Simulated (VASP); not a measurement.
# Bi3Pt6S4 (a cell with a defect) in VASP: single point with r2SCAN

Aim: the single point of Bi3Pt6S4 (a cell with a defect) with r2SCAN.

Everything below comes from runs of VASP 6.6.1. Logs are shortened: lines on timing, memory, paths and dates and some standing lists are left out, and cuts for length are marked.

## (1) The cell of the first run

The cell holds a defect, 13 atoms: a = 7.440 Å, b = 7.252 Å, c = 7.267 Å, α = 107.43°, β = 108.89°, γ = 110.12°.

## (2) Single point, r2SCAN

Input file POSCAR:

```
Bi3Pt6S4
1.0
   -4.2468470000      4.3507590000      4.2883000000
    4.2896540000     -4.1443070000      4.1246560000
    4.3021820000      4.1996420000     -4.0818490000
Bi Pt S
3 6 4
Direct
    0.0168150000      0.0164530000      0.0141490000
    0.0027770000      0.4898060000      0.5065250000
    0.4929600000      0.4981940000      0.9969850000
    0.2500840000      0.5395350000      0.2873230000
    0.7522170000      0.9636200000      0.2141270000
    0.2830740000      0.2484870000      0.5396900000
    0.2195250000      0.7474860000      0.9645660000
    0.5321700000      0.2811450000      0.2425610000
    0.9661320000      0.2136300000      0.7526420000
    0.9451890000      0.5014650000      0.9964890000
    0.0040530000      0.9498790000      0.5035990000
    0.5482090000      0.5514290000      0.5487240000
    0.4914560000      0.9920230000      0.9426760000
```

Input file INCAR.step1:

```
SYSTEM = Bi3Pt6S4
ALGO = Normal
EDIFF = 1E-5
ENCUT = 440
GGA = PE
GGA_COMPAT = .False.
ISMEAR = -1
LASPH = .True.
LCHARG = .False.
LREAL = .False.
LWAVE = .True.
NBANDS = 76
NELM = 120
PREC = Accurate
SIGMA = 0.0141
```

Input file INCAR.step2:

```
SYSTEM = Bi3Pt6S4
ALGO = Normal
EDIFF = 1E-6
ENCUT = 440
GGA_COMPAT = .False.
ISIF = 2
ISMEAR = -1
ISTART = 1
LASPH = .True.
LCHARG = .False.
LMIXTAU = .True.
LREAL = .False.
LWAVE = .False.
METAGGA = R2SCAN
NBANDS = 76
NELM = 120
PREC = Accurate
SIGMA = 0.0141
```

Input file KPOINTS:

```
k-points
0
Gamma
  3 3 3
  0 0 0
```

Potentials or basis: VASP PAW PBE potentials, release 64 (Bi_d, Pt, S).

On the command line:

```sh
$ cat potpaw_PBE.64/Bi_d/POTCAR potpaw_PBE.64/Pt/POTCAR potpaw_PBE.64/S/POTCAR > POTCAR
$ cp INCAR.step1 INCAR
$ mpirun -np 1 vasp_std > vasp.out
$ cp INCAR.step2 INCAR
$ mpirun -np 1 vasp_std > vasp.out
```

OUTCAR:

```text
SYSTEM = Bi3Pt6S4
   EDIFF = 1E-6
   ENCUT = 440
   ISIF = 2
   ISMEAR = -1
   ISTART = 1
   LASPH = .True.
   LREAL = .False.
   METAGGA = R2SCAN
   NELM = 120
   PREC = Accurate

 ion  position               nearest neighbor table
   1  0.017  0.016  0.014-   9 2.71   5 2.79   7 2.86   8 3.17   4 3.17   6 3.21
   2  0.003  0.490  0.507-   4 2.80   7 2.81   8 2.91   9 3.06   6 3.15   5 3.20  11 3.34
   3  0.493  0.498  0.997-   8 2.72   6 2.80   5 2.82   7 3.15   4 3.20   9 3.24  10 3.36
   4  0.250  0.540  0.287-  12 2.36  10 2.41   2 2.80   7 3.14   1 3.17   6 3.20   3 3.20   8 3.29
                             9 3.30
   5  0.752  0.964  0.214-  11 2.38  13 2.40   1 2.79   3 2.82   2 3.20   8 3.25   7 3.29   9 3.30
                             6 3.30
   6  0.283  0.248  0.540-  11 2.30  12 2.36   3 2.80   2 3.15   9 3.19   4 3.20   1 3.21   8 3.28
                             5 3.30
   7  0.220  0.747  0.965-  13 2.27  10 2.33   2 2.81   1 2.86   4 3.14   3 3.15   9 3.23   8 3.25
                             5 3.29
   8  0.532  0.281  0.243-  13 2.37  12 2.42   3 2.72   2 2.91   1 3.17   7 3.25   5 3.25   6 3.28
                             4 3.29
   9  0.966  0.214  0.753-  11 2.38  10 2.39   1 2.71   2 3.06   6 3.19   7 3.23   3 3.24   5 3.30
                             4 3.30
  10  0.945  0.501  0.996-   7 2.33   9 2.39   4 2.41   3 3.36
  11  0.004  0.950  0.504-   6 2.30   9 2.38   5 2.38   2 3.34
  12  0.548  0.551  0.549-   6 2.36   4 2.36   8 2.42
  13  0.491  0.992  0.943-   7 2.27   8 2.37   5 2.40

  LATTYP: Found a triclinic cell.
 ALAT       =     7.2668599923
 B/A-ratio  =     1.6465555210
 C/A-ratio  =     1.0394058296
 COS(alpha) =     0.0025182492
 COS(beta)  =     0.3555962403
 COS(gamma) =     0.8086309874

  Lattice vectors:

 A1 = (  -4.3021820000,  -4.1996420000,   4.0818490000)
 A2 = (  -8.5490290000,   0.1511170000,   8.3701490000)
 A3 = (  -4.3449890000,  -4.4060940000,  -4.3311070000)

Analysis of symmetry for initial positions (statically):
=====================================================================
 Subroutine PRICEL returns:
 Original cell was already a primitive cell.

 Routine SETGRP: Setting up the symmetry group for a
 triclinic supercell.

 Subroutine GETGRP returns: Found  1 space group operations
 (whereof  1 operations were pure point group operations)
 out of a pool of  2 trial point group operations.

The static configuration has the point symmetry C_1 .

Analysis of symmetry for dynamics (positions and initial velocities):
=====================================================================
 Subroutine PRICEL returns:
 Original cell was already a primitive cell.

 Routine SETGRP: Setting up the symmetry group for a
 triclinic supercell.

 Subroutine GETGRP returns: Found  1 space group operations
 (whereof  1 operations were pure point group operations)
 out of a pool of  2 trial point group operations.

The dynamic configuration has the point symmetry C_1 .

 Subroutine INISYM returns: Found  1 space group operations
 (whereof  1 operations are pure point group operations),
 and found     1 'primitive' translations

----------------------------------------------------------------------------------------

                                     Primitive cell

  volume of cell :     308.8199

  direct lattice vectors                    reciprocal lattice vectors
    -4.246847000  4.350759000  4.288300000    -0.001313527  0.114159560  0.116069519
     4.289654000 -4.144307000  4.124656000     0.115823071 -0.003607472  0.118363478
     4.302182000  4.199642000 -4.081849000     0.115657764  0.116288197 -0.003442178

  length of vectors
     7.440049073  7.251841081  7.266859992     0.162807444  0.165643927  0.164047285

  position of ions in fractional coordinates (direct lattice)
     0.016815000  0.016453000  0.014149000
     0.002777000  0.489806000  0.506525000
     0.492960000  0.498194000  0.996985000
     0.250084000  0.539535000  0.287323000
     0.752217000  0.963620000  0.214127000
[... 35 lines left out ...]
  Cartesian coordinates                     Fractional coordinates (reciprocal lattice)
    -0.000437842  0.038053187  0.038689840     0.333333333  0.000000000  0.000000000
     0.038607690 -0.001202491  0.039454493     0.000000000  0.333333333  0.000000000
     0.038552588  0.038762732 -0.001147393     0.000000000 -0.000000000  0.333333333

  Length of vectors
     0.054269148  0.055214642  0.054682428

  Shift w.r.t. Gamma in fractional coordinates (k-lattice)
     0.000000000  0.000000000  0.000000000

 Subroutine IBZKPT returns following result:
 ===========================================

 Found     14 irreducible k-points:

 Following reciprocal coordinates:
            Coordinates               Weight
  0.000000  0.000000  0.000000      1.000000
  0.333333  0.000000 -0.000000      2.000000
 -0.000000  0.333333  0.000000      2.000000
  0.333333  0.333333  0.000000      2.000000
 -0.333333  0.333333  0.000000      2.000000
 -0.000000  0.000000  0.333333      2.000000
  0.333333 -0.000000  0.333333      2.000000
 -0.333333 -0.000000  0.333333      2.000000
  0.000000  0.333333  0.333333      2.000000
  0.333333  0.333333  0.333333      2.000000
 -0.333333  0.333333  0.333333      2.000000
  0.000000 -0.333333  0.333333      2.000000
  0.333333 -0.333333  0.333333      2.000000
 -0.333333 -0.333333  0.333333      2.000000
   k-points           NKPTS =     14   k-points in BZ     NKDIM =     14   number of bands    NBANDS=     76
   number of dos      NEDOS =    301   number of ions     NIONS =     13
   total plane-waves  NPLWV = 135000
   dimension x,y,z NGX =    54 NGY =   50 NGZ =   50
   dimension x,y,z NGXF=   108 NGYF=  100 NGZF=  100
   ions per type =               3   6   4
   NGX,Y,Z   is equivalent  to a cutoff of  12.07, 11.46, 11.44 a.u.
   NGXF,Y,Z  is equivalent  to a cutoff of  24.13, 22.92, 22.88 a.u.
 SYSTEM =  Bi3Pt6S4
   PREC   = accura    normal or accurate (medium, high low for compatibility)
   ISTART =      1    job   : 0-new  1-cont  2-samecut
   ICHARG =      0    charge: 1-file 2-atom 10-const
   ISPIN  =      1    spin polarized calculation?
   LNONCOLLINEAR =      F non collinear calculations
   LSORBIT =      F    spin-orbit coupling
   LASPH  =      T    aspherical Exc in radial PAW
   ENCUT  =  440.0 eV  32.34 Ry    5.69 a.u.  12.73 12.40 12.43*2*pi/ulx,y,z
   NELM   =    120;   NELMIN=  2; NELMDL=  0     # of ELM steps
   EDIFF  = 0.1E-05   stopping-criterion for ELM
   LREAL  =      F    real-space projection
   EDIFFG = 0.1E-04   stopping-criterion for IOM
   NSW    =      0    number of steps for IOM
   IBRION =     -1    ionic relax: 0-MD 1-quasi-New 2-CG
   NFREE  =      0    steps in history (QN), initial steepest desc. (CG)
   ISIF   =      2    stress and relaxation
   ISYM   =      2    0-nonsym 1-usesym 2-fastsym
   POTIM  = 0.5000    time-step for ionic-motion
   TEBEG  =    0.0;   TEEND  =   0.0 temperature during run
   PSTRESS=    0.0 pullay stress
   NELECT =     129.0000    total number of electrons
   NUPDOWN=      -1.0000    fix difference up-down
   EMIN   =  10.00;   EMAX   =-10.00  energy-range for DOS
   EFERMI =   0.00;   METHOD = LEGACY
   ISMEAR =    -1;   SIGMA  =   0.01  broadening in eV -4-tet -1-fermi 0-gaus
   EFERMI_NEDOS =   21; number of points for ismear=-14 and -15
   IALGO  =     38    algorithm
   IMIX   =      4    mixing-type and parameters
     AMIX     =   0.40;   BMIX     =  1.00
     AMIX_MAG =   1.60;   BMIX_MAG =  1.00
  volume/ion in A,a.u.               =      23.76       160.31
  Fermi-wavevector in a.u.,A,eV,Ry     =   1.223779  2.312607 20.376561  1.497635
  Thomas-Fermi vector in A             =   2.358878
   LORBIT       =      0    0 simple, 1 ext, 2 COOP (PROOUT), +10 PAW based schemes
   METAGGA = R2SCAN    functional components
   LHFCALC =     F    Hartree Fock is set to
   AEXX    =    0.0000 exact exchange contribution
   IVDW    =     0    specifies the selected vdW correction
   LEPSILON=     F    determine dielectric tensor
   LRPA    =     F    only Hartree local field effects (RPA)
 non-spin polarized calculation
  energy-cutoff  :      440.00
  volume of cell :      308.82
 maximum number of plane-waves:      6487
 NGX is ok and might be reduce to    54
   NGX = 25   NGY = 25   NGZ = 25

 number of electron     129.0000006 magnetization

 Free energy of the ion-electron system (eV)
  ---------------------------------------------------
  ext. energy  EPLUGINS =         0.00000000
  ---------------------------------------------------
  free energy    TOTEN  =      -519.66178629 eV

  energy without entropy =     -519.65171816  energy(sigma->0) =     -519.65675222

 E-fermi :   5.9928     XC(G=0): -10.8865

 val. band max:        5.9898132225   @ k =   0.3333  -0.3333   0.3333
 cond. band min:       5.9950095507   @ k =  -0.3333  -0.3333   0.3333
 fundamental gap:      0.0051963283
 Fermi energy:         5.9928316322

 k-point     1 :       0.0000    0.0000    0.0000
  band No.  band energies     occupation
      1     -17.9963      2.00000
      2     -17.9880      2.00000
      3     -17.9669      2.00000
      4     -17.9632      2.00000
      5     -17.9573      2.00000
      6     -17.9497      2.00000
[... 1095 lines left out ...]
     75      10.0665      0.00000
     76      10.1134      0.00000

------------------------ aborting loop because EDIFF is reached ----------------------------------------

  FORCE on cell =-STRESS in cart. coord.  units (eV):
  Direction    XX          YY          ZZ          XY          YZ          ZX
  --------------------------------------------------------------------------------------
  -------------------------------------------------------------------------------------
  Total      -12.6478481    -11.8630127     -4.8767083      0.0026642     -1.4438146     -0.2163698
  in kB      -65.6178484    -61.5460718    -25.3006759      0.0138221     -7.4906027     -1.1225403
  external PRESSURE =     -50.8215320 kB  Pullay stress =       0.0000000 kB

 VOLUME and BASIS-vectors are now :
 -----------------------------------------------------------------------------
  energy-cutoff  :      440.00
  volume of cell :      308.82
      direct lattice vectors                 reciprocal lattice vectors
    -4.246847000  4.350759000  4.288300000    -0.001313527  0.114159560  0.116069519
     4.289654000 -4.144307000  4.124656000     0.115823071 -0.003607472  0.118363478
     4.302182000  4.199642000 -4.081849000     0.115657764  0.116288197 -0.003442178

 POSITION                                       TOTAL-FORCE (eV/Angst)
 -----------------------------------------------------------------------------------
      0.06004      0.06439      0.08222         0.351745      0.223058     -0.008817
      4.26847      0.10940     -0.03537        -0.297250      0.001179      0.006880
      4.33277      4.26706      0.09930         0.043902     -0.253808     -0.004602
      2.48847      0.05871      2.12502        -0.228306     -0.356088     -0.483248
      1.86026      0.17843      6.32630        -0.178637     -0.125670     -0.013442
      2.18560      2.46829      0.03590         0.388919     -0.121088      0.684732
      6.42391      1.90812      0.08730         0.167314     -0.355081     -0.436557
     -0.01049      2.16886      2.45163         0.190144      0.260865     -0.021074
      0.05139      6.47889      1.95204        -0.196179      0.137865      0.232518
      2.42412      6.21896      2.05411        -0.732658      0.991449     -0.019944
      6.22401     -1.80402      1.87969         0.652870     -0.637121      0.072998
      2.39799      2.40428      2.38553        -0.748948     -0.711350     -0.432648
      6.22386      1.98586      2.35140         0.587085      0.945790      0.423202
 -----------------------------------------------------------------------------------
    total drift:                               -0.001016      0.000392     -0.000378

  FREE ENERGIE OF THE ION-ELECTRON SYSTEM (eV)
  ---------------------------------------------------
  free  energy   TOTEN  =      -519.6617862870 eV

  energy  without entropy=     -519.6517181630  energy(sigma->0) =     -519.65675222
```

Run time: 15 min. Hardware: 1 thread of Intel Xeon Platinum 8559C (Emerald Rapids), shared host; peak memory 0.49 GiB.

What came out:

| Quantity | Value |
| --- | --- |
| Free energy | -519.6618 eV |
| Pressure | -5.1 GPa |
| Largest force | 1.233 eV/Å |
| Band gap on the k mesh | zero (an odd number of electrons rules out a gap without spin polarisation) |

Forces on the atoms (eV/Å):
```
Bi   0.352  0.223 -0.009
Bi  -0.297  0.001  0.007
Bi   0.044 -0.254 -0.005
Pt  -0.228 -0.356 -0.483
Pt  -0.179 -0.126 -0.013
Pt   0.389 -0.121  0.685
Pt   0.167 -0.355 -0.437
Pt   0.190  0.261 -0.021
Pt  -0.196  0.138  0.233
S   -0.733  0.991 -0.020
S    0.653 -0.637  0.073
S   -0.749 -0.711 -0.433
S    0.587  0.946  0.423
```

Levels at points of the mesh, in eV from the Fermi level:
```
           k point  band 62  band 63  band 64  band 65  band 66  band 67
(0.00, 0.00, 0.00)    -0.68    -0.59    -0.44     0.73     1.49     1.62
```

Caveat: the PAW data sets were made with another functional, which shifts forces and pressure a little; spin-orbit coupling is left out, which moves the levels of the heavy elements.
